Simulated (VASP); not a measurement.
A run of VASP 6.6.1 is set up as follows.

Contents of INCAR:

```
SYSTEM = ZrTl2Sb2
ALGO = Normal
EDIFF = 1E-6
ENCUT = 500
GGA = PS
GGA_COMPAT = .False.
ISIF = 2
ISMEAR = -1
LASPH = .True.
LCHARG = .False.
LREAL = .False.
LWAVE = .False.
NBANDS = 59
NELM = 120
PREC = Accurate
SIGMA = 0.03
```

File KPOINTS:

```
k-points
0
Gamma
  4 4 4
  0 0 0
```

Contents of POSCAR:

```
ZrTl2Sb2
1.0
    3.7701799363     -4.7298810226      0.0584372720
    3.7701799363      4.7298810226      0.0584372720
   -2.9041075197      0.0000000000      7.6612096770
Zr Tl Sb
2 4 4
Direct
    0.2007828416      0.7992171584      0.0000000000
    0.7992171584      0.2007828416      0.0000000000
    0.7664795681      0.7664795681      0.5238593438
    0.2335204319      0.2335204319      0.4761406562
    0.3069633333      0.3069633333      0.0039009323
    0.6930366667      0.6930366667      0.9960990677
    0.3868162204     -0.1050267122      0.7163707579
    1.1050267122      0.6131837796      0.2836292421
    0.6131837796      1.1050267122      0.2836292421
   -0.1050267122      0.3868162204      0.7163707579
```

Potentials or basis: VASP PAW PBE potentials, release 64 (Zr_sv, Tl_d, Sb).

The run is started by

```sh
$ cat potpaw_PBE.64/Zr_sv/POTCAR potpaw_PBE.64/Tl_d/POTCAR potpaw_PBE.64/Sb/POTCAR > POTCAR
$ mpirun -np 1 vasp_std > vasp.out
```

(1) Estimate the largest force.

(2) What does it give for the band gap on the k mesh?

(3) Estimate the pressure.

Answers

(1) 0.022 eV/Å.

(2) zero (bands 48 and 49 overlap by 0.81 eV).

(3) 0.0 GPa.

Caveat: the PAW data sets were made with another functional, which shifts forces and pressure a little; spin-orbit coupling is left out, which moves the levels of the heavy elements.

The PBEsol single point behind this (10 atoms in its input) took 8 min of wall time on one MPI rank of Intel Xeon 8481C. The host was shared with other jobs.
